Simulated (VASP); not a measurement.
The system is TiB2.

```
Ti B
1.0
     2.97000    0.00000    0.00000
    -1.48500    2.57210    0.00000
     0.00000    0.00000    3.26700
Ti B
1 2
Direct
  0.00000 0.00000 0.00000
  0.33333 0.66667 0.50000
  0.66667 0.33333 0.50000
```

| Item | Value |
| --- | --- |
| Program | VASP 6.6.1 |
| Task | relaxation of cell and atoms |
| Functional | LDA |
| Potentials or basis | VASP PAW LDA potentials, release 64 (Ti_sv, B) |
| Cutoff | 500 eV |
| k mesh | 9 × 9 × 7 |
| Occupations | gaussian, width 0.05 eV |
| Spin | no spin polarisation |

At the start: pressure -2.5 GPa; volume 8.32 Å³/atom.

Q: How do energy, volume and symmetry change on relaxing?

A: Over 7 steps the energy falls by 14.9 meV/atom and the volume is 8.19 Å³/atom (-1.6 %); space group P6/mmm (No. 191, to 0.1 Å) before and after.

The path:
```
step  energy change (eV)  largest force (eV/Å)  pressure (GPa)  volume (Å³)
   1              0.0000                0.0000           -2.47        24.96
   2             -0.0443                0.0000            0.98        24.48
   3             -0.0444                0.0000            0.83        24.50
   4             -0.0444                0.0000            0.77        24.51
   5             -0.0444                0.0000           -0.92        24.65
   6             -0.0446                0.0000           -0.07        24.58
   7             -0.0446                0.0000           -0.01        24.57
```

Final structure:
```xyz
3
Lattice="2.9978 0.0000 0.0000 -1.4989 2.5962 0.0000 0.0000 0.0000 3.1566" Properties=species:S:1:pos:R:3 pbc="T T T"
Ti    0.0000    0.0000    0.0000
B     0.0000    1.7308    1.5783
B     1.4989    0.8654    1.5783
```

Timing: the LDA cell relaxation behind this (3 atoms in its input) needed 42 s of wall time on one MPI rank of Intel Xeon 8481C. The command was `mpirun -np 1 vasp_std > vasp.out`. The host was shared with other jobs.
